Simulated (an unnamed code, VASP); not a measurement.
# One calculation of Nb, two programs

```
Nb
1.0
    -1.62673    1.62673    1.62673
     1.62673   -1.62673    1.62673
     1.62673    1.62673   -1.62673
Nb
1
Direct
  0.00000 0.00000 0.00000
```

Alike in both runs: functional LDA; k mesh 8 × 8 × 8; occupations gaussian, width 0.1 eV; no spin polarisation.

The unnamed code relaxed the structure, and its values are those at the end. VASP's run is a single point on that final structure, the one shown.

|  | VASP | unnamed code |
| --- | --- | --- |
| version | VASP 6.6.1 | unnamed code |
| potentials or method | VASP PAW LDA potentials, release 64 (Nb_sv) | scalar-relativistic, plane waves, PAW |
| plane-wave cutoff (eV) | 500 | 420 |
| valence electrons in the cell | 13 | 13 |

|  | VASP | unnamed code | unnamed code less VASP |
| --- | --- | --- | --- |
| gap on the k mesh at the Fermi level (eV) | none | none | - |
| pressure (GPa) | -0.3 | -0.1 | +0.20 |

LDA's correlation is that of Perdew and Zunger in VASP and of Perdew and Wang (1992) in the unnamed code. A gap of «none» marks a metal or a gap that the smearing closes.

Cost of the runs:

- unnamed code: 2.2 s of wall time on 1 thread of an Arm Neoverse V2, started by `dft run input.yaml --threads 1 --pin off --max-ram 2560MiB --backend cpu --events-out ev --progress --plain --runs-dir out`.

Each time is that of a single run on a shared host, so it is rough. The unnamed code's time covers its whole relaxation, of 5 steps. The unnamed code was a development build.
